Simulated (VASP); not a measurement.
# H7C2Cl in VASP: notebook, part 2 of 2

VASP 6.6.1. Earlier steps stand in the parts before.

## Step 5: Single point, PBE

File INCAR:

```
ALGO     = Normal         # electronic algorithm
EDIFF    = 1E-7           # SCF threshold, eV
ENCUT    = 520            # plane-wave cutoff, eV
GGA      = PE             # functional
ISIF     = 2              # what is computed and relaxed
ISMEAR   = -1             # smearing method
LASPH    = T              # aspherical terms in the spheres
LCHARG   = F              # write CHGCAR
LREAL    = Auto         
LWAVE    = F              # write WAVECAR
NBANDS   = 70             # bands
NELM     = 100            # most SCF steps
PREC     = Accurate       # precision mode
SIGMA    = 0.05           # smearing width, eV
```

File KPOINTS:

```
k-points
0
Gamma
  1 1 1
```

File POSCAR:

```
H7C2Cl
1.0
    8.8022720000      0.0000000000      0.0000000000
    0.0000000000      8.8022720000      0.0000000000
    0.0000000000      0.0000000000      8.8022720000
C H Cl
8 28 4
Direct
    0.5101410181      0.9469146148      0.2418125684
    0.4910663974      0.1741368592      0.8376814532
    0.1513472885      0.5304766769      0.8224126680
    0.5286589644      0.7515105191      0.7620418910
    0.9366899819      0.8108815542      0.5640816371
    0.3469104340      0.5031201035      0.3457289209
    0.1315342221     -0.0288221041      0.8704570820
    0.0680165303      0.2837790061      0.3392419593
    0.6225438160      0.9973447764      0.2090255789
    0.4063269120      1.0161694617      0.2155466225
    0.5026770361      0.9286125219      0.3699044974
    0.4912822508      0.8336824856      0.1971990868
    0.4210163012      0.1646393113      0.7394908951
    0.5856783340      0.2357686743      0.7980098774
    0.5591170098      0.0719359729      0.8885433215
    0.4284689226      0.2488902865      0.9219892319
    0.1875652104      0.4476685110      0.9069135787
    0.0267771775      0.5259210349      0.8270932777
    0.1665138273      0.4937020806      0.7139179521
    0.1940067292      0.6432089351      0.8454521742
    0.4818642278      0.6575234212      0.8426233591
    0.5984591251      0.8283770372      0.8337392891
    0.4360237902      0.8141307153      0.7069424803
    0.5898704335      0.6983651494      0.6667255908
    1.0097052216      0.8576649301      0.4737526857
    0.8455885026      0.8869073803      0.5481539312
    0.9932890054      0.8009977424      0.6761663352
    0.3215192623      0.5880640816      0.4358647404
    0.2977526711      0.5265004308      0.2310539824
    0.3411391968      0.3887632648      0.3956932937
    0.1076653846     -0.0157232133      0.9941410581
    0.0658807181     -0.1300118878      0.8324328083
    0.2394722635     -0.0262886673      0.8207199232
    0.0433524436      0.4056679912      0.3352770739
    0.0819106703      0.2470612133      0.4602334488
    0.1501203326      0.2424146857      0.2530937467
    0.8913380545      0.6245205783      0.4914185792
    0.5569698369      0.5158554519      0.3196220249
    0.0343320452      0.1216163281      0.7746181895
   -0.1088128156      0.1797604073      0.3137030985
```

Launch:

```bash
$ cat potpaw_PBE.64/C/POTCAR potpaw_PBE.64/H/POTCAR potpaw_PBE.64/Cl/POTCAR > POTCAR
$ mpirun -np 1 vasp_gam > vasp.out
```

Wall time 65 s (1 thread of AMD EPYC 9R45 (Zen 5), shared host); peak memory 0.6 GiB.

Results (log left out):

- Free energy: -184.1952 eV
- Pressure: -0.2 GPa
- Largest force: 3.285 eV/Å
- Band gap on the k mesh: 5.06 eV

Forces on the atoms (eV/Å):
```
C   -0.648  0.305  1.576
C    0.779 -0.356  2.276
C   -1.677  0.165  2.505
C   -0.483 -1.145  0.995
C    1.602 -0.760 -1.268
C    1.684  0.410  0.276
C   -2.997 -0.354  0.367
C   -0.893 -0.952  0.970
H   -0.975 -0.246  0.125
H    0.936 -0.075 -0.187
H    0.423  0.345 -1.025
H    0.246 -0.292 -0.490
H   -0.691 -0.999 -0.702
H    1.211  1.408 -0.502
H   -1.969  1.047 -0.658
H    0.702 -0.959 -0.408
H    0.420 -0.097  0.017
H   -0.198  0.455  0.425
H    1.235 -0.927 -2.900
H    0.185  0.336  0.006
H    0.512  1.248 -1.250
H   -0.122 -0.294 -0.571
H   -0.152  0.085  0.361
H    0.316  0.000  0.416
H    0.696 -0.163  0.511
H   -1.680  0.503  0.766
H   -0.598  0.102 -0.720
H   -0.165 -0.268 -0.689
H   -0.006 -0.374  0.947
H   -0.672  0.166 -0.503
H    0.872  0.044 -0.572
H    0.668  0.194  0.450
H    1.830 -0.208  0.199
H    0.087 -0.118 -0.234
H    1.079  0.508 -0.802
H   -0.215  0.223  0.614
Cl  -0.144  0.216  0.363
Cl  -0.771  0.136 -0.032
Cl  -0.253  0.551 -0.044
Cl  -0.173  0.141 -0.609
```

Stress tensor (GPa, compression positive):
```
 0.41  0.34  0.15
 0.34 -0.04  0.74
 0.15  0.74 -0.98
```

Levels at points of the mesh, in eV from the valence-band top:
| k point | band 40 | band 41 | band 42 | band 43 | band 44 | band 45 | band 46 | band 47 | band 48 | band 49 |
| --- | --- | --- | --- | --- | --- | --- | --- | --- | --- | --- |
| (0.00, 0.00, 0.00) | -0.44 | -0.36 | -0.27 | -0.17 | 0.00 | 5.06 | 5.45 | 5.87 | 6.05 | 6.46 |

Caveat: the k points lie up to 0.71 Å⁻¹ apart.

## Step 6: Relaxation of the atoms, PBE

File INCAR:

```
SYSTEM = H7C2Cl
ALGO = Normal
EDIFF = 1E-6
EDIFFG = -0.3
ENCUT = 520
GGA = PE
IBRION = 2
ISIF = 2
ISMEAR = -1
LASPH = .TRUE.
LCHARG = .FALSE.
LREAL = Auto
LWAVE = .FALSE.
NELM = 80
NSW = 35
PREC = Accurate
SIGMA = 0.05
```

File KPOINTS:

```
k-points
0
G
  1 1 1
  0 0 0
```

File POSCAR:

```
H7C2Cl
1.0
    8.8022720000      0.0000000000      0.0000000000
    0.0000000000      8.8022720000      0.0000000000
    0.0000000000      0.0000000000      8.8022720000
C H Cl
8 28 4
Direct
    0.5091599000      0.9573602000      0.1818879000
    0.5723027000      0.2286957000      0.8921377000
    0.1843829000      0.4627981000      0.8373674000
    0.4917614000      0.6970999000      0.6945738000
    1.0095334000      0.8370102000      0.5404215000
    0.3049042000      0.4837101000      0.3507568000
    0.1309635000      0.0197319000      0.9004743000
    0.0908155000      0.2149081000      0.3011055000
    0.6214138000      0.9413734000      0.2315700000
    0.5163182000      0.9450086000      0.0589202000
    0.4674992000      1.0705835000      0.2096316000
    0.4314082000      0.8724751000      0.2274297000
    0.6512227000      0.3239378000      0.8971781000
    0.5798144000      0.1632886000      0.9969724000
    0.6012433000      0.1561635000      0.7960837000
    0.4569304000      0.2713928000      0.8783164000
    0.2150354000      0.3428819000      0.8350519000
    0.0729727000      0.4779189000      0.7855604000
    0.2684676000      0.5281098000      0.7742090000
    0.1810558000      0.5022818000      0.9546483000
    0.4676646000      0.7790476000      0.6049705000
    0.4589384000      0.5838572000      0.6568433000
    0.4276060000      0.7269617000      0.7961474000
    0.6128366000      0.6985330000      0.7203340000
    0.9461106000      0.9415412000      0.5221859000
    1.0971843000      0.8550374000      0.6257095000
    1.0607865000      0.7995690000      0.4343415000
    0.2626548000      0.5763601000      0.2806663000
    0.2648581000      0.3754771000      0.3064437000
    0.2669540000      0.4982745000      0.4675017000
    0.1145665000      0.0677577000      1.0131969000
    0.0810455000     -0.0932251000      0.8949422000
    0.2515924000      0.0140174000      0.8740595000
    0.1266003000      0.2580413000      0.4112903000
    0.1591297000      0.1167223000      0.2698899000
    0.1020882000      0.3032679000      0.2153897000
    0.8828124000      0.6941124000      0.6059428000
    0.5067770000      0.4854198000      0.3468261000
    0.0397795000      0.1383347000      0.7648650000
   -0.1028750000      0.1589910000      0.3124317000
```

Potentials or basis: VASP PAW PBE potentials, release 64 (C, H, Cl).

Launch:

```bash
$ cat potpaw_PBE.64/C/POTCAR potpaw_PBE.64/H/POTCAR potpaw_PBE.64/Cl/POTCAR > POTCAR
$ mpirun -np 1 vasp_gam > vasp.out
```

Wall time 5.9 min (1 thread of AMD EPYC 9R45 (Zen 5), shared host); peak memory 0.72 GiB.

The run converged. Its results:

```
Free energy                  : -185.6481 eV
Energy gained by relaxing    : 8.6 meV/atom
Ionic steps                  : 13
Pressure after relaxing      : 0.4 GPa
Largest force after relaxing : 0.270 eV/Å
Band gap on the k mesh       : 5.31 eV
```

Forces on the atoms (eV/Å):
```
C   -0.026 -0.046  0.025
C    0.007  0.013 -0.016
C   -0.048  0.015  0.018
C    0.010  0.031  0.026
C    0.121  0.037 -0.095
C    0.076  0.038 -0.017
C    0.060 -0.133  0.172
C    0.066  0.051 -0.006
H   -0.039 -0.028 -0.011
H   -0.014 -0.029  0.068
H   -0.017 -0.084  0.003
H    0.035  0.054  0.006
H   -0.018 -0.014 -0.050
H    0.024  0.058 -0.062
H    0.006  0.052  0.033
H    0.073 -0.011 -0.001
H   -0.011  0.069  0.053
H    0.038  0.029  0.056
H   -0.060 -0.011  0.010
H   -0.029 -0.037  0.012
H    0.009  0.002  0.049
H    0.039  0.076  0.043
H    0.033  0.017 -0.054
H   -0.027  0.065  0.006
H   -0.065 -0.008 -0.040
H    0.083 -0.073  0.023
H    0.040 -0.072 -0.118
H    0.127 -0.042 -0.066
H   -0.227  0.011 -0.006
H    0.142 -0.078 -0.025
H   -0.050  0.003  0.125
H   -0.012 -0.060  0.010
H   -0.033  0.072 -0.158
H   -0.030  0.077  0.022
H   -0.198 -0.077 -0.008
H    0.133  0.093  0.017
Cl  -0.065 -0.167  0.000
Cl   0.073  0.164  0.030
Cl  -0.057  0.150 -0.054
Cl  -0.170 -0.209 -0.021
```

Stress tensor (GPa, compression positive):
```
 0.39  0.45 -0.01
 0.45  0.57 -0.01
-0.01 -0.01  0.32
```

The path:
| step | energy change (eV) | largest force (eV/Å) | pressure (GPa) |
| --- | --- | --- | --- |
| 1 | 0.0000 | 0.5265 | 1.10 |
| 2 | -0.0411 | 0.7783 | 0.43 |
| 3 | -0.0426 | 0.6639 | 0.54 |
| 4 | -0.0780 | 0.4039 | 0.33 |
| 5 | -0.0826 | 0.5463 | 0.22 |
| 6 | -0.1117 | 0.3001 | 0.30 |
| 7 | -0.1344 | 0.5879 | 0.44 |
| 8 | -0.1652 | 0.3173 | 0.56 |
| 9 | -0.1832 | 0.6243 | 0.75 |
| 10 | -0.2143 | 0.3313 | 0.72 |
| 11 | -0.2649 | 0.9512 | 0.65 |
| 12 | -0.2909 | 0.7155 | 0.59 |
| 13 | -0.3448 | 0.2702 | 0.43 |

Final structure:
```
C H Cl
1.0
     8.80227    0.00000    0.00000
     0.00000    8.80227    0.00000
     0.00000    0.00000    8.80227
C H Cl
8 28 4
Direct
  0.50672 0.95207 0.18589
  0.57546 0.23289 0.88812
  0.18409 0.47113 0.84274
  0.49192 0.70277 0.69678
  0.01354 0.82911 0.53509
  0.32100 0.49631 0.35011
  0.12690 0.01487 0.90002
  0.07415 0.20331 0.30074
  0.62046 0.93760 0.23465
  0.51294 0.93696 0.06234
  0.46603 0.06714 0.21164
  0.43018 0.86649 0.23467
  0.65375 0.32977 0.89009
  0.58637 0.17012 0.99495
  0.60382 0.15783 0.79262
  0.45857 0.27456 0.87582
  0.21871 0.35166 0.83966
  0.07151 0.48166 0.79067
  0.26661 0.53934 0.77984
  0.18042 0.51177 0.96053
  0.46765 0.78351 0.60492
  0.46410 0.58768 0.65805
  0.42541 0.73104 0.79840
  0.61330 0.70697 0.72357
  0.94828 0.93333 0.52042
  0.10232 0.84759 0.61958
  0.06348 0.79429 0.42704
  0.27445 0.58977 0.28209
  0.28959 0.38712 0.30148
  0.27966 0.50700 0.46722
  0.11112 0.06663 0.01145
  0.08452 0.89809 0.90117
  0.24787 0.01648 0.87097
  0.10424 0.24526 0.41371
  0.14894 0.10777 0.27190
  0.08413 0.29225 0.21483
  0.89050 0.68325 0.59969
  0.52316 0.49901 0.34483
  0.01841 0.12104 0.76759
  0.88001 0.14939 0.30239
```

Levels at points of the mesh, in eV from the valence-band top:
| k point | band 40 | band 41 | band 42 | band 43 | band 44 | band 45 | band 46 | band 47 | band 48 | band 49 |
| --- | --- | --- | --- | --- | --- | --- | --- | --- | --- | --- |
| (0.00, 0.00, 0.00) | -0.33 | -0.21 | -0.19 | -0.07 | 0.00 | 5.31 | 6.01 | 6.07 | 6.38 | 6.52 |

Caveat: the k points lie up to 0.71 Å⁻¹ apart; the relaxation stopped at a loose force limit of 0.3 eV/Å, so its end isn't a converged minimum.

## Step 7: Summary

```tsv
task	cell	gap on the mesh (eV)	pressure (GPa)	largest force (eV/Å)
single point	as given, atomic positions A	5.31	0.2	0.33
single point	as given, atomic positions B	5.05	-0.3	3.35
single point	as given, atomic positions C	5.05	0.3	2.76
single point	as given, atomic positions D	5.06	-0.2	3.29
relaxation of the atoms	atoms relaxed, atomic positions E	5.31	0.4	0.27
```

Alike in all rows: level PBE; potentials or basis VASP PAW PBE potentials, release 64 (C, H, Cl); no spin polarisation; k mesh 1 × 1 × 1; cutoff (eV) 520; smearing fermi-dirac 0.05 eV.

Caveats: all runs use coarse meshes; the relaxation stopped at a loose force limit of 0.3 eV/Å, so its end isn't a converged minimum (at least some runs).

Absolute energies hang on the potentials; compare differences alone.
